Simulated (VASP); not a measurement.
# VMo3S8 (P1) in VASP: single point with PBE

Aim: the single point of VMo3S8 with PBE.

Program: VASP 6.6.1. These are calculated values, not measurements. Logs are shortened: lines on timing, memory, paths and dates and some standing lists are left out, and cuts for length are marked.

## Step 1: The cell of the first run

The typed cell holds 12 atoms: a = 3.189 Å, b = 3.189 Å, c = 27.951 Å, α = 90.22°, β = 89.71°, γ = 119.99°.

## Step 2: Single point, PBE

Contents of INCAR:

```
PREC = Accurate
ENCUT = 520
EDIFF = 1E-7
ISMEAR = 0
SIGMA = 0.2
LREAL = F
LASPH = T
NELM = 100
ALGO = Normal
ISIF = 2
LWAVE = F
LCHARG = F
GGA = PE
NBANDS = 64
```

Contents of KPOINTS:

```
Automatic mesh
0
Gamma
  6 6 1
```

Contents of POSCAR:

```
VMo3S8
1.0
    3.1887995682      0.0003271235      0.0084327255
   -1.5940077510      2.7615676219     -0.0059124813
    0.0692842064     -0.0260680862     27.9512335544
V Mo S
1 3 8
Direct
   -0.0163425969      0.0068311302      0.0004971909
   -0.0137511161     -0.0042523127      0.2442723126
    0.0016537269      0.0014749397      0.5000806895
    0.0282774700     -0.0038999211      0.7551530735
    0.6553349325      0.3282952856      0.1875309265
    0.6703686047      0.3340014639      0.4433677877
    0.6970747827      0.3286485101      0.6984646678
    0.6521318717      0.3388180285      0.9480321995
    0.3148452805      0.6738013294      0.0529564321
    0.3175140178      0.6634712508      0.3009682878
    0.3331157306      0.6692041614      0.5567888880
    0.3597772956      0.6636061345      0.8118875439
```

Potentials or basis: VASP PAW PBE potentials, release 64 (V_sv, Mo_sv, S).

On the command line:

```bash
> cat potpaw_PBE.64/V_sv/POTCAR potpaw_PBE.64/Mo_sv/POTCAR potpaw_PBE.64/S/POTCAR > POTCAR
> mpirun -np 1 vasp_std > vasp.out
```

OUTCAR:

```text
PREC = Accurate
   ENCUT = 520
   EDIFF = 1E-7
   ISMEAR = 0
   LREAL = F
   LASPH = T
   NELM = 100
   ISIF = 2
   GGA = PE

 ion  position               nearest neighbor table
   1  0.984  0.007  0.000-   9 2.35   8 2.35   8 2.35   9 2.35   9 2.35   8 2.35
   2  0.986  0.996  0.244-  10 2.43  10 2.43   5 2.43  10 2.43   5 2.43   5 2.43
   3  0.002  0.001  0.500-  11 2.43   6 2.43  11 2.43   6 2.43   6 2.43  11 2.43
   4  0.028  0.996  0.755-   7 2.43   7 2.43   7 2.43  12 2.43  12 2.43  12 2.43
   5  0.655  0.328  0.188-   2 2.43   2 2.43   2 2.43
   6  0.670  0.334  0.443-   3 2.43   3 2.43   3 2.43
   7  0.697  0.329  0.698-   4 2.43   4 2.43   4 2.43
   8  0.652  0.339  0.948-   1 2.35   1 2.35   1 2.35
   9  0.315  0.674  0.053-   1 2.35   1 2.35   1 2.35
  10  0.318  0.663  0.301-   2 2.43   2 2.43   2 2.43
  11  0.333  0.669  0.557-   3 2.43   3 2.43   3 2.43
  12  0.360  0.664  0.812-   4 2.43   4 2.43   4 2.43

  LATTYP: Found a triclinic cell.
 ALAT       =     3.1888107351
 B/A-ratio  =     1.0001433722
 C/A-ratio  =     8.7654407557
 COS(alpha) =     0.0012220695
 COS(beta)  =     0.0051231043
 COS(gamma) =     0.5001386728

  Lattice vectors:

 A1 = (   3.1887995682,   0.0003271235,   0.0084327255)
 A2 = (   1.5947918172,   2.7618947454,   0.0025202442)
 A3 = (   0.0692842064,  -0.0260680862,  27.9512335544)

Analysis of symmetry for initial positions (statically):
=====================================================================
 Subroutine PRICEL returns:
 Original cell was already a primitive cell.

 Routine SETGRP: Setting up the symmetry group for a
 triclinic supercell.

 Subroutine GETGRP returns: Found  1 space group operations
 (whereof  1 operations were pure point group operations)
 out of a pool of  2 trial point group operations.

The static configuration has the point symmetry C_1 .

Analysis of symmetry for dynamics (positions and initial velocities):
=====================================================================
 Subroutine PRICEL returns:
 Original cell was already a primitive cell.

 Routine SETGRP: Setting up the symmetry group for a
 triclinic supercell.

 Subroutine GETGRP returns: Found  1 space group operations
 (whereof  1 operations were pure point group operations)
 out of a pool of  2 trial point group operations.

The dynamic configuration has the point symmetry C_1 .

 Subroutine INISYM returns: Found  1 space group operations
 (whereof  1 operations are pure point group operations),
 and found     1 'primitive' translations

----------------------------------------------------------------------------------------

                                     Primitive cell

  volume of cell :     246.1538

  direct lattice vectors                    reciprocal lattice vectors
     3.188799568  0.000327124  0.008432726     0.313580675  0.181000974 -0.000608483
    -1.594007751  2.761567622 -0.005912481    -0.000038039  0.362091935  0.000337791
     0.069284206 -0.026068086 27.951233554    -0.000094614  0.000021986  0.035776851

  length of vectors
     3.188810735  3.188597089 27.951331579     0.362069831  0.362092094  0.035776983

  position of ions in fractional coordinates (direct lattice)
     0.983657403  0.006831130  0.000497191
     0.986248884  0.995747687  0.244272313
     0.001653727  0.001474940  0.500080690
     0.028277470  0.996100079  0.755153073
     0.655334932  0.328295286  0.187530927
     0.670368605  0.334001464  0.443367788
     0.697074783  0.328648510  0.698464668
     0.652131872  0.338818029  0.948032199
     0.314845281  0.673801329  0.052956432
     0.317514018  0.663471251  0.300968288
     0.333115731  0.669204161  0.556788888
     0.359777296  0.663606135  0.811887544

  ion indices of the primitive-cell ions
   primitive index   ion index
                 1           1
                 2           2
                 3           3
                 4           4
                 5           5
                 6           6
                 7           7
                 8           8
                 9           9
                10          10
                11          11
                12          12

----------------------------------------------------------------------------------------

 KPOINTS: Automatic mesh

Automatic generation of k-mesh.
 Grid dimensions read from file:
 generate k-points for:    6    6    1

 Generating k-lattice:

  Cartesian coordinates                     Fractional coordinates (reciprocal lattice)
     0.052263446  0.030166829 -0.000101414     0.166666667 -0.000000000 -0.000000000
    -0.000006340  0.060348656  0.000056299    -0.000000000  0.166666667 -0.000000000
    -0.000094614  0.000021986  0.035776851    -0.000000000  0.000000000  1.000000000

  Length of vectors
     0.060344972  0.060348682  0.035776983

  Shift w.r.t. Gamma in fractional coordinates (k-lattice)
     0.000000000  0.000000000  0.000000000

 Subroutine IBZKPT returns following result:
 ===========================================

 Found     20 irreducible k-points:

 Following reciprocal coordinates:
            Coordinates               Weight
  0.000000  0.000000  0.000000      1.000000
  0.166667  0.000000  0.000000      2.000000
  0.333333  0.000000 -0.000000      2.000000
  0.500000  0.000000 -0.000000      1.000000
 -0.000000  0.166667  0.000000      2.000000
  0.166667  0.166667  0.000000      2.000000
[... 12 lines left out ...]
  0.333333  0.500000  0.000000      2.000000
  0.500000  0.500000  0.000000      1.000000
   k-points           NKPTS =     20   k-points in BZ     NKDIM =     20   number of bands    NBANDS=     64
   number of dos      NEDOS =    301   number of ions     NIONS =     12
   total plane-waves  NPLWV = 120960
   dimension x,y,z NGX =    24 NGY =   24 NGZ =  210
   dimension x,y,z NGXF=    48 NGYF=   48 NGZF=  420
   ions per type =               1   3   8
   NGX,Y,Z   is equivalent  to a cutoff of  12.51, 12.51, 12.49 a.u.
   NGXF,Y,Z  is equivalent  to a cutoff of  25.02, 25.03, 24.98 a.u.
 SYSTEM =  unknown system
   PREC   = accura    normal or accurate (medium, high low for compatibility)
   ISTART =      0    job   : 0-new  1-cont  2-samecut
   ICHARG =      2    charge: 1-file 2-atom 10-const
   ISPIN  =      1    spin polarized calculation?
   LNONCOLLINEAR =      F non collinear calculations
   LSORBIT =      F    spin-orbit coupling
   LASPH  =      T    aspherical Exc in radial PAW
   ENCUT  =  520.0 eV  38.22 Ry    6.18 a.u.   5.93  5.93 51.97*2*pi/ulx,y,z
   NELM   =    100;   NELMIN=  2; NELMDL= -5     # of ELM steps
   EDIFF  = 0.1E-06   stopping-criterion for ELM
   LREAL  =      F    real-space projection
   EDIFFG = 0.1E-05   stopping-criterion for IOM
   NSW    =      0    number of steps for IOM
   IBRION =     -1    ionic relax: 0-MD 1-quasi-New 2-CG
   NFREE  =      0    steps in history (QN), initial steepest desc. (CG)
   ISIF   =      2    stress and relaxation
   ISYM   =      2    0-nonsym 1-usesym 2-fastsym
   POTIM  = 0.5000    time-step for ionic-motion
   TEBEG  =    0.0;   TEEND  =   0.0 temperature during run
   PSTRESS=    0.0 pullay stress
   NELECT =     103.0000    total number of electrons
   NUPDOWN=      -1.0000    fix difference up-down
   EMIN   =  10.00;   EMAX   =-10.00  energy-range for DOS
   EFERMI =   0.00;   METHOD = LEGACY
   ISMEAR =     0;   SIGMA  =   0.20  broadening in eV -4-tet -1-fermi 0-gaus
   EFERMI_NEDOS =   21; number of points for ismear=-14 and -15
   IALGO  =     38    algorithm
   IMIX   =      4    mixing-type and parameters
     AMIX     =   0.40;   BMIX     =  1.00
     AMIX_MAG =   1.60;   BMIX_MAG =  1.00
  volume/ion in A,a.u.               =      20.51       138.43
  Fermi-wavevector in a.u.,A,eV,Ry     =   1.224480  2.313932 20.399916  1.499352
  Thomas-Fermi vector in A             =   2.359553
   LORBIT       =      0    0 simple, 1 ext, 2 COOP (PROOUT), +10 PAW based schemes
   GGA     = PE    functional components
   LHFCALC =     F    Hartree Fock is set to
   AEXX    =    0.0000 exact exchange contribution
   IVDW    =     0    specifies the selected vdW correction
   LEPSILON=     F    determine dielectric tensor
   LRPA    =     F    only Hartree local field effects (RPA)
 non-spin polarized calculation
 Gauss-broadening in eV      SIGMA  =   0.20
  energy-cutoff  :      520.00
  volume of cell :      246.15
 maximum number of plane-waves:      6661
   NGX = 11   NGY = 11   NGZ =103

 number of electron     103.0000001 magnetization

 Free energy of the ion-electron system (eV)
  ---------------------------------------------------
  ext. energy  EPLUGINS =         0.00000000
  ---------------------------------------------------
  free energy    TOTEN  =       -83.04015164 eV

  energy without entropy =      -82.94878605  energy(sigma->0) =      -82.99446885

 E-fermi :   5.5827     XC(G=0):  -9.7578

 val. band max:        5.5098325635   @ k =   0.0000   0.0000   0.0000
 cond. band min:       5.6092542090   @ k =  -0.1667   0.3333   0.0000
 fundamental gap:      0.0994216455
 Fermi energy:         5.5826858317

 k-point     1 :       0.0000    0.0000    0.0000
  band No.  band energies     occupation
      1     -59.2763      2.00000
      2     -56.1074      2.00000
      3     -56.1019      2.00000
      4     -56.1018      2.00000
      5     -33.1063      2.00000
      6     -33.1062      2.00000
[... 55 lines left out ...]
     62       8.8402      0.00000
     63       8.9026      0.00000

 k-point     2 :       0.1667    0.0000    0.0000
  band No.  band energies     occupation
      1     -59.2726      2.00000
      2     -56.0984      2.00000
      3     -56.0929      2.00000
      4     -56.0927      2.00000
      5     -33.1416      2.00000
      6     -33.1144      2.00000
[... 1187 lines left out ...]
      6     -33.1392      2.00000
[... 55 lines left out ...]
     62       9.0598      0.00000
     63       9.0679      0.00000
 [bands above 63 left out]

------------------------ aborting loop because EDIFF is reached ----------------------------------------

  FORCE on cell =-STRESS in cart. coord.  units (eV):
  Direction    XX          YY          ZZ          XY          YZ          ZX
  --------------------------------------------------------------------------------------
  -------------------------------------------------------------------------------------
  Total       -0.1057017     -0.1175123     -0.2635566     -0.0252271     -0.0034964      0.0059673
  in kB       -0.6879963     -0.7648699     -1.7154500     -0.1641993     -0.0227577      0.0388402
  external PRESSURE =      -1.0561054 kB  Pullay stress =       0.0000000 kB

 VOLUME and BASIS-vectors are now :
 -----------------------------------------------------------------------------
  energy-cutoff  :      520.00
  volume of cell :      246.15
      direct lattice vectors                 reciprocal lattice vectors
     3.188799568  0.000327124  0.008432726     0.313580675  0.181000974 -0.000608483
    -1.594007751  2.761567622 -0.005912481    -0.000038039  0.362091935  0.000337791
     0.069284206 -0.026068086 27.951233554    -0.000094614  0.000021986  0.035776851

 POSITION                                       TOTAL-FORCE (eV/Angst)
 -----------------------------------------------------------------------------------
      3.12583      0.01917      0.02215         0.000445     -0.002104      0.000696
      1.57464      2.74378      6.83014         0.002399      0.002982     -0.018825
      0.03757     -0.00896     13.97788         0.000759      0.002823     -0.001210
     -1.44530      2.73112     21.10181         0.002420      0.000670      0.017665
      1.57942      0.90194      5.24531        -0.006714     -0.000153      0.028224
      1.63599      0.91103     12.39635         0.001399     -0.000026      0.012527
      1.74736      0.88961     19.52688         0.001420     -0.001701      0.007016
      1.60512      0.91117     26.50217        -0.000812      0.000798      0.008412
     -0.06640      1.85947      1.47887         0.001530      0.000285     -0.009815
     -0.02424      1.82448      8.41119         0.003998     -0.002318     -0.009553
      0.03410      1.83365     15.56179        -0.002031     -0.002575     -0.011834
      0.14572      1.81155     22.69237        -0.004814      0.001318     -0.023303
 -----------------------------------------------------------------------------------
    total drift:                                0.000073     -0.000503     -0.000053

  FREE ENERGIE OF THE ION-ELECTRON SYSTEM (eV)
  ---------------------------------------------------
  free  energy   TOTEN  =       -83.0401516411 eV

  energy  without entropy=      -82.9487860508  energy(sigma->0) =      -82.99446885
```

Wall time 8.1 min (1 thread of AMD EPYC 9R45 (Zen 5), shared host); peak memory 0.45 GiB.

What came out:

- Free energy: -83.0402 eV
- Pressure: -0.1 GPa
- Largest force: 0.029 eV/Å
- Band gap on the k mesh: zero (an odd number of electrons rules out a gap without spin polarisation)

Forces on the atoms (eV/Å):
```
V    0.000 -0.002  0.001
Mo   0.002  0.003 -0.019
Mo   0.001  0.003 -0.001
Mo   0.002  0.001  0.018
S   -0.007  0.000  0.028
S    0.001  0.000  0.013
S    0.001 -0.002  0.007
S   -0.001  0.001  0.008
S    0.002  0.000 -0.010
S    0.004 -0.002 -0.010
S   -0.002 -0.003 -0.012
S   -0.005  0.001 -0.023
```

Stress tensor (GPa, compression positive):
```
-0.07 -0.02  0.00
-0.02 -0.08  0.00
 0.00  0.00 -0.17
```

Caveat: the k points lie up to 0.38 Å⁻¹ apart, too coarse for converged energies and pressures of a metal; the run has no spin polarisation.

The gap in the log of VASP goes by the Fermi energy; the results here count the filled bands.